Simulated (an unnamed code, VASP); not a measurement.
## One calculation of Co, two programs

```
Co
1.0
     2.48736    0.00000    0.00000
    -1.24368    2.15412    0.00000
     0.00000    0.00000    4.06329
Co
2
Direct
  0.33333 0.66667 0.74014
  0.66667 0.33333 0.25986
```

Alike in both runs: task single point; functional PBE; k mesh 12 × 12 × 7; occupations gaussian, width 0.012 eV; collinear spin.

|  | VASP | unnamed code |
| --- | --- | --- |
| version | VASP 6.6.1 | unnamed code |
| potentials or method | VASP PAW PBE potentials, release 64 (Co) | unnamed-code PAW |
| plane-wave cutoff (eV) | 520 | 420 |
| valence electrons in the cell | 18 | 34 |

|  | VASP | unnamed code | unnamed code less VASP |
| --- | --- | --- | --- |
| gap on the k mesh at the Fermi level (eV) | none | none | - |
| pressure (GPa) | -0.1 | 0.9 | +1.01 |
| traceless stress, the component that is largest in VASP (GPa) | -2.27 | -2.09 | +0.179 |
| rms of the force components (eV/Å) | 0.282 | 0.279 | -0.0027 |
| net moment per atom (μB) | 1.63 | 1.65 | +0.021 |
| size of the moment on the site where the two differ most (μB) | 1.65 | 1.73 | +0.079 |

Site moments also hang on the region over which each program counts them. Atom by atom the forces differ by 0.003 eV/Å (rms over components). A gap of «none» marks a metal or a gap that the smearing closes. VASP's potentials hold 18 valence electrons a cell and the unnamed code's 34, so a difference there can come from the potentials and not from the codes.

How long it took:

- unnamed code: 11 s of wall time on 2 threads of an Intel Xeon at 2.5 GHz (Skylake/Cascade Lake), started by `dft run input.yaml --threads 2 --pin off --max-ram 5632MiB --backend cpu --events-out ev --progress --plain --runs-dir out`.

Each run was timed once on a host shared with other jobs, which can slow it. A time includes anything else that the run computed. The unnamed code was a development build.
